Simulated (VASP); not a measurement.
Input of a VASP 6.6.1 run:

INCAR

```
SYSTEM = Ti
PREC     = Accurate       ! precision mode
ENCUT    = 520            ! plane-wave cutoff, eV
EDIFF    = 1E-6           ! SCF threshold, eV
ISMEAR   = 0              ! smearing method
SIGMA    = 0.15           ! smearing width, eV
LREAL    = .FALSE.        ! projectors in reciprocal space
LASPH    = .TRUE.         ! aspherical terms in the spheres
NELM     = 150            ! most SCF steps
ALGO     = Normal         ! electronic algorithm
ISIF     = 2              ! what is computed and relaxed
LWAVE    = .FALSE.        ! write WAVECAR
LCHARG   = .FALSE.        ! write CHGCAR
ISPIN    = 2              ! spin polarisation
MAGMOM   = 0.25           ! initial moments
LORBIT   = 11             ! projections on sites
NUPDOWN  = 0.25           ! fixed moment
LMAXMIX  = 4              ! l up to which the mixer works
GGA      = PE             ! functional
NBANDS   = 16             ! bands
```

Contents of KPOINTS:

```
Automatic mesh
0
G
  20 20 20
  0 0 0
```

POSCAR

```
Ti
1.0
    0.0000000000      2.0962897449      2.0962897449
    2.0962897449      0.0000000000      2.0962897449
    2.0962897449      2.0962897449      0.0000000000
Ti
1
Direct
    0.0000000000      0.0000000000      0.0000000000
```

Potentials or basis: VASP PAW PBE potentials, release 64 (Ti_sv).

The run is started by

```bash
$ cat potpaw_PBE.64/Ti_sv/POTCAR > POTCAR
$ mpirun -np 1 vasp_std > vasp.out
```

**Question.** What does it give for the pressure?

**Answer.** -5.6 GPa.

Caveat: the cell stands under tension; the total moment is fixed, so each spin has its own Fermi level and the state may be an excited one.

Timing: the PBE single point behind this took 77 s on one MPI rank of AMD EPYC 9R45 (Zen 5). The host was shared, so the time is rough.
